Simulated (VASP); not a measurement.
Write the native input for VASP 6.6.1 that does the following.

```yaml
Task: single point
Functional: LDA
Potentials_or_basis: VASP PAW LDA potentials, release 64 (Sr_sv)
Cutoff: 520 eV
k_mesh: 14 × 14 × 14
Occupations: gaussian, width 0.15 eV
Spin: no spin polarisation
Dipole_correction: no
Further_INCAR_settings: ALGO = Fast; EDIFF = 1e-07; NBANDS = 11
```

The structure of Sr lies in POSCAR:

```
Sr
1.0
   -2.4613750000      2.4613750000      2.4250000000
    2.4613750000     -2.4613750000      2.4250000000
    2.4613750000      2.4613750000     -2.4250000000
Sr
1
Direct
    0.0000000000      0.0000000000      0.0000000000
```

This cell differs from its parent crystal: strain +0.015 along x and y, +0.000 along z.

The input as run:

INCAR

```
SYSTEM = Sr
PREC = Accurate
ENCUT = 520
EDIFF = 1E-7
ISMEAR = 0
SIGMA = 0.15
LREAL = .FALSE.
LASPH = .TRUE.
NELM = 80
ALGO = Fast
ISIF = 2
LWAVE = .FALSE.
LCHARG = .TRUE.
GGA = CA
LELF = .TRUE.
LVHAR = .TRUE.
NBANDS = 11
```

KPOINTS

```
regular mesh
0
G
  14 14 14
  0 0 0
```

Potentials or basis: VASP PAW LDA potentials, release 64 (Sr_sv).

Run with:

```bash
$ cat potpaw_LDA.64/Sr_sv/POTCAR > POTCAR
$ mpirun -np 1 vasp_std > vasp.out
```

Results of the run:

| Item | Value |
| --- | --- |
| Pressure | -2.0 GPa |
| Band gap on the k mesh | zero (bands 5 and 6 overlap by 0.31 eV) |

Caveat: the cell differs from its parent crystal (strain +0.015 along x and y, +0.000 along z).

Wall time 2.8 min on 1 thread of Intel(R) Xeon(R) Platinum 8488C (Sapphire Rapids), with other jobs on the host, peak memory 0.27 GiB.
